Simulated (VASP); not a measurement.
The system is Si4C.

```
CELL_PARAMETERS angstrom
5.03602 0.00000 0.00000
-2.51801 4.36132 0.00000
0.00000 0.00000 3.93021
ATOMIC_POSITIONS crystal
Si 0.50000 0.00000 0.00000
Si 0.00000 0.50000 0.00000
Si 0.50000 0.50000 0.00000
Si 0.00000 0.00000 0.50000
C 0.00000 0.00000 0.00000
```

The cell was generated, and may not be a known phase.

```yaml
Program: VASP 6.6.1
Task: relaxation of cell and atoms
Functional: PBE
Potentials_or_basis: VASP PAW PBE potentials, release 64 (Si, C)
Cutoff: 600 eV
k_mesh: 4 × 4 × 4
Occupations: gaussian, width 0.2 eV
Spin: no spin polarisation
```

At the start: pressure -5.2 GPa; volume 17.26 Å³/atom.

Question: Where does the relaxation end?

Answer: Over 10 steps the energy falls by 94.7 meV/atom and the volume is 16.21 Å³/atom (-6.1 %); space group P6/mmm (No. 191, to 0.1 Å) before and after.

The path:
```tsv
step	energy change (eV)	largest force (eV/Å)	pressure (GPa)	volume (Å³)
1	0.0000	0.0000	-5.23	86.32
2	-0.2603	0.0000	0.06	79.42
3	-0.2806	0.0000	2.19	77.67
4	-0.2823	0.0000	2.97	77.08
5	-0.4210	0.0000	4.67	77.28
6	-0.4210	0.0000	4.67	77.28
7	-0.4547	0.0000	-1.49	82.89
8	-0.4694	0.0000	0.50	80.81
9	-0.4723	0.0000	-0.29	81.23
10	-0.4737	0.0000	-0.02	81.07
```

Final structure:
```cif
data_structure
_symmetry_space_group_name_H-M 'P 1'
_symmetry_Int_Tables_number 1
_cell_length_a 5.1474
_cell_length_b 5.1474
_cell_length_c 3.5333
_cell_angle_alpha 90.000
_cell_angle_beta 90.000
_cell_angle_gamma 120.000
_cell_volume 81.07
loop_
_atom_site_label
_atom_site_type_symbol
_atom_site_fract_x
_atom_site_fract_y
_atom_site_fract_z
_atom_site_occupancy
Si1 Si 0.50000 0.00000 0.00000 1
Si2 Si 0.00000 0.50000 0.00000 1
Si3 Si 0.50000 0.50000 0.00000 1
Si4 Si 0.00000 0.00000 0.50000 1
C1 C 0.00000 0.00000 0.00000 1
```

Caveat: the k points lie up to 0.44 Å⁻¹ apart in the final cell, too coarse for converged energies and pressures of a metal.

Time and hardware: the PBE cell relaxation behind this (5 atoms in its input) needed 3.1 min of wall time on one MPI rank of Intel Xeon 8481C. Command: `mpirun -np 1 vasp_std > vasp.out`. The host was shared, so the time is rough.
